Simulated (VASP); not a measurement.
# Ni in VASP: single point with PBE

Aim: the single point of Ni with PBE.

All numbers are computed with VASP 6.6.1; they aren't measurements. Logs are shortened: lines on timing, memory, paths and dates and some standing lists are left out, and cuts for length are marked.

### Step 1. The cell of the first run

The cell holds a slab with vacuum, 3 atoms: a = 2.490 Å, b = 2.490 Å, c = 17.066 Å, α = 90.00°, β = 90.00°, γ = 120.00°.

### Step 2. Single point, PBE, collinear spin, ferromagnetic start

INCAR reads:

```
PREC = Accurate
ENCUT = 520
EDIFF = 1E-6
ISMEAR = -1
SIGMA = 0.1
LREAL = False
LASPH = True
NELM = 200
ALGO = Normal
ISIF = 2
LWAVE = False
LCHARG = False
ISPIN = 2
MAGMOM = 0.8 0.8 0.8
LORBIT = 11
LMAXMIX = 4
GGA = PE
NBANDS = 26
GGA_COMPAT = False
NELMDL = -8
```

KPOINTS reads:

```
Automatic mesh
0
Gamma
  5 5 1
```

POSCAR reads:

```
Ni
1.0
    2.4900000000      0.0000000000      0.0000000000
   -1.2450000000      2.1564030000      0.0000000000
    0.0000000000      0.0000000000     17.0661530000
Ni
3
Direct
    0.9964630000      0.9965560000      0.3835260000
    0.3264520000      0.6662370000      0.4968260000
    0.6699700000      0.3339420000      0.6210350000
```

Potentials or basis: VASP PAW PBE potentials, release 64 (Ni).

Run with:

```console
$ cat potpaw_PBE.64/Ni/POTCAR > POTCAR
$ mpirun -np 1 vasp_std > vasp.out
```

OUTCAR:

```text
PREC = Accurate
   ENCUT = 520
   EDIFF = 1E-6
   ISMEAR = -1
   LREAL = False
   LASPH = True
   NELM = 200
   ISIF = 2
   ISPIN = 2
   LORBIT = 11
   GGA = PE
   NELMDL = -8

 ion  position               nearest neighbor table
   1  0.996  0.997  0.384-   2 2.40   2 2.41   2 2.41
   2  0.326  0.666  0.497-   1 2.40   1 2.41   1 2.41   3 2.55   3 2.56   3 2.57
   3  0.670  0.334  0.621-   2 2.55   2 2.56   2 2.57

  LATTYP: Found a hexagonal cell.
 ALAT       =     2.4900000000
 C/A-ratio  =     6.8538767068

  Lattice vectors:

 A1 = (   2.4900000000,   0.0000000000,   0.0000000000)
 A2 = (  -1.2450000000,   2.1564030000,   0.0000000000)
 A3 = (   0.0000000000,   0.0000000000,  17.0661530000)

Analysis of symmetry for initial positions (statically):
=====================================================================
 Subroutine PRICEL returns:
 Original cell was already a primitive cell.

 Routine SETGRP: Setting up the symmetry group for a
 hexagonal supercell.

 Subroutine GETGRP returns: Found  1 space group operations
 (whereof  1 operations were pure point group operations)
 out of a pool of 24 trial point group operations.

The static configuration has the point symmetry C_1 .

Analysis of symmetry for dynamics (positions and initial velocities):
=====================================================================
 Subroutine PRICEL returns:
 Original cell was already a primitive cell.

 Routine SETGRP: Setting up the symmetry group for a
 hexagonal supercell.

 Subroutine GETGRP returns: Found  1 space group operations
 (whereof  1 operations were pure point group operations)
 out of a pool of 24 trial point group operations.

The dynamic configuration has the point symmetry C_1 .

Analysis of structural, dynamic, and magnetic symmetry:
=====================================================================
 Subroutine PRICEL returns:
 Original cell was already a primitive cell.

 Routine SETGRP: Setting up the symmetry group for a
 hexagonal supercell.

 Subroutine GETGRP returns: Found  1 space group operations
 (whereof  1 operations were pure point group operations)
 out of a pool of 24 trial point group operations.

The overall configuration has the point symmetry C_1 .

 Subroutine INISYM returns: Found  1 space group operations
 (whereof  1 operations are pure point group operations),
 and found     1 'primitive' translations

----------------------------------------------------------------------------------------

[... 105 lines left out ...]
  Thomas-Fermi vector in A             =   2.264996
   LORBIT       =     11    0 simple, 1 ext, 2 COOP (PROOUT), +10 PAW based schemes
   GGA     = PE    functional components
   LHFCALC =     F    Hartree Fock is set to
   AEXX    =    0.0000 exact exchange contribution
   IVDW    =     0    specifies the selected vdW correction
   LEPSILON=     F    determine dielectric tensor
   LRPA    =     F    only Hartree local field effects (RPA)
 spin polarized calculation
  energy-cutoff  :      520.00
  volume of cell :       91.64
 maximum number of plane-waves:      2488
   NGX =  9   NGY =  9   NGZ = 63

 number of electron      29.9999990 magnetization       2.1626154

 Free energy of the ion-electron system (eV)
  ---------------------------------------------------
  ext. energy  EPLUGINS =         0.00000000
  ---------------------------------------------------
  free energy    TOTEN  =       -15.03891221 eV

  energy without entropy =      -14.85675255  energy(sigma->0) =      -14.94783238

 E-fermi :   0.3011     XC(G=0):  -5.8255

 val. band max:        0.2990640408   @ k =   0.4000   0.2000   0.0000
 cond. band min:       0.3074636427   @ k =  -0.2000   0.4000   0.0000
 fundamental gap:      0.0083996019
 Fermi energy:         0.3010587646

 spin component 1

 k-point     1 :       0.0000    0.0000    0.0000
  band No.  band energies     occupation
      1      -7.9741      1.00000
      2      -5.9639      1.00000
      3      -4.6520      1.00000
      4      -2.2518      1.00000
      5      -2.1741      1.00000
      6      -2.1715      1.00000
[... 366 lines left out ...]
     25      12.2279      0.00000
     26      13.5388      0.00000
 Fermi energy:         0.3010587646

 spin component 2

 k-point     1 :       0.0000    0.0000    0.0000
  band No.  band energies     occupation
      1      -7.9793      1.00000
      2      -5.9637      1.00000
      3      -4.2927      1.00000
      4      -1.5188      1.00000
      5      -1.3588      1.00000
      6      -1.3583      1.00000
[... 366 lines left out ...]
     25      12.3109      0.00000
     26      13.4950      0.00000

------------------------ aborting loop because EDIFF is reached ----------------------------------------

  FORCE on cell =-STRESS in cart. coord.  units (eV):
  Direction    XX          YY          ZZ          XY          YZ          ZX
  --------------------------------------------------------------------------------------
  -------------------------------------------------------------------------------------
  Total       -0.9391681     -0.9583338     -0.6656573     -0.0046815     -0.0215731     -0.0004539
  in kB      -16.4205997    -16.7556971    -11.6384828     -0.0818518     -0.3771882     -0.0079354
  external PRESSURE =     -14.9382599 kB  Pullay stress =       0.0000000 kB

 VOLUME and BASIS-vectors are now :
 -----------------------------------------------------------------------------
  energy-cutoff  :      520.00
  volume of cell :       91.64
      direct lattice vectors                 reciprocal lattice vectors
     2.490000000  0.000000000  0.000000000     0.401606426  0.231867605  0.000000000
    -1.245000000  2.156403000  0.000000000     0.000000000  0.463735211  0.000000000
     0.000000000  0.000000000 17.066153000     0.000000000  0.000000000  0.058595514

 POSITION                                       TOTAL-FORCE (eV/Angst)
 -----------------------------------------------------------------------------------
      1.24048      2.14898      6.54531        -0.017874      0.009631     -0.295531
     -0.01660      1.43668      8.47891         0.034288     -0.007570      0.879528
      1.25247      0.72011     10.59868        -0.016414     -0.002061     -0.583997
 -----------------------------------------------------------------------------------
    total drift:                                0.000387      0.000784      0.001193

  FREE ENERGIE OF THE ION-ELECTRON SYSTEM (eV)
  ---------------------------------------------------
  free  energy   TOTEN  =       -15.0389122070 eV

  energy  without entropy=      -14.8567525550  energy(sigma->0) =      -14.94783238

 total charge

# of ion       s       p       d       tot
------------------------------------------
    1        0.495   0.406   8.314   9.215
    2        0.497   0.501   8.304   9.302
    3        0.472   0.363   8.303   9.138
--------------------------------------------------
tot          1.465   1.270  24.921  27.655

 magnetization (x)

# of ion       s       p       d       tot
------------------------------------------
    1       -0.008  -0.023   0.777   0.746
    2       -0.001  -0.015   0.792   0.776
    3       -0.011  -0.028   0.740   0.701
--------------------------------------------------
tot         -0.020  -0.065   2.309   2.223
```

OSZICAR:

```text
N       E                     dE             d eps       ncg     rms          rms(c)
DAV:   1     0.191633102922E+03    0.19163E+03   -0.12990E+04  1352   0.122E+03
DAV:   2    -0.582659867579E+01   -0.19746E+03   -0.18373E+03  1360   0.262E+02
DAV:   3    -0.176871855435E+02   -0.11861E+02   -0.11373E+02  1542   0.870E+01
[... 28 lines left out ...]
DAV:  32    -0.150388936140E+02   -0.16020E-04   -0.64535E-07  1074   0.148E-02    0.367E-03
DAV:  33    -0.150389055522E+02   -0.11938E-04   -0.26173E-07  1010   0.670E-03    0.155E-03
DAV:  34    -0.150389106819E+02   -0.51296E-05   -0.13080E-07  1028   0.299E-03    0.118E-03
DAV:  35    -0.150389117594E+02   -0.10775E-05   -0.24320E-08  1056   0.276E-03    0.538E-04
DAV:  36    -0.150389122070E+02   -0.44761E-06   -0.72925E-09  1010   0.751E-04
   1 F= -.15038912E+02 E0= -.14947832E+02  d E =-.182160E+00  mag=     2.1626
```

stdout:

```text
POSCAR found type information on POSCAR Ni
 POSCAR found :  1 types and       3 ions
 scaLAPACK will be used
 LDA part: xc-table for (Slater+PW92), standard interpolation
 POSCAR, INCAR and KPOINTS ok, starting setup
 FFT: planning ... GRIDC
 FFT: planning ... GRID_SOFT
 FFT: planning ... GRID
 WAVECAR not read
 entering main loop
```

It took 3 min on 1 thread of Intel Xeon 8481C, shared host; peak memory 0.26 GiB.

Results:

- Free energy: -15.0389 eV
- Largest force: 0.880 eV/Å
- Net moment: 2.16 μB per cell
- Site moments: Ni +0.75, +0.78, +0.70 μB
- Valence electrons inside the program's atomic spheres: Ni 9.21, 9.30, 9.14

Forces in eV/Å, atoms in the order of the input:
```
Ni  -0.018  0.010 -0.296
Ni   0.034 -0.008  0.880
Ni  -0.016 -0.002 -0.584
```

Caveat: the k points lie up to 0.58 Å⁻¹ apart; there is no dipole correction, which matters where the two faces differ.
